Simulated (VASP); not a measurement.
A run of VASP 6.6.1 is set up as follows.

File INCAR:

```
ALGO = Normal
EDIFF = 1E-6
ENCUT = 500
GGA_COMPAT = F
ISIF = 2
ISMEAR = -1
LASPH = T
LCHARG = F
LREAL = F
LWAVE = F
NBANDS = 12
NELM = 120
PREC = Accurate
SIGMA = 0.05
```

The input KPOINTS:

```
k-points
0
Gamma
  11 11 11
```

POSCAR

```
Ta
1.0
   -1.6271506964      1.6271506964      1.6271506964
    1.6271506964     -1.6271506964      1.6271506964
    1.6271506964      1.6271506964     -1.6271506964
Ta
1
Direct
    0.0000000000      0.0000000000      0.0000000000
```

Potentials or basis: VASP PAW LDA potentials, release 64 (Ta_sv_GW).

Launch:

```console
$ cat potpaw_LDA.64/Ta_sv_GW/POTCAR > POTCAR
$ mpirun -np 1 vasp_std > vasp.out
```

(1) What does it give for the pressure?

(2) Predict the band gap on the k mesh.

Results:

(1) -1.0 GPa.

(2) zero (an odd number of electrons rules out a gap without spin polarisation).

Caveat: spin-orbit coupling is left out, which moves the levels of the heavy elements.

The LDA single point behind this took 7 s of wall time on one MPI rank of Intel Xeon Platinum 8259CL (Skylake/Cascade Lake). The host was shared, so the time is rough.
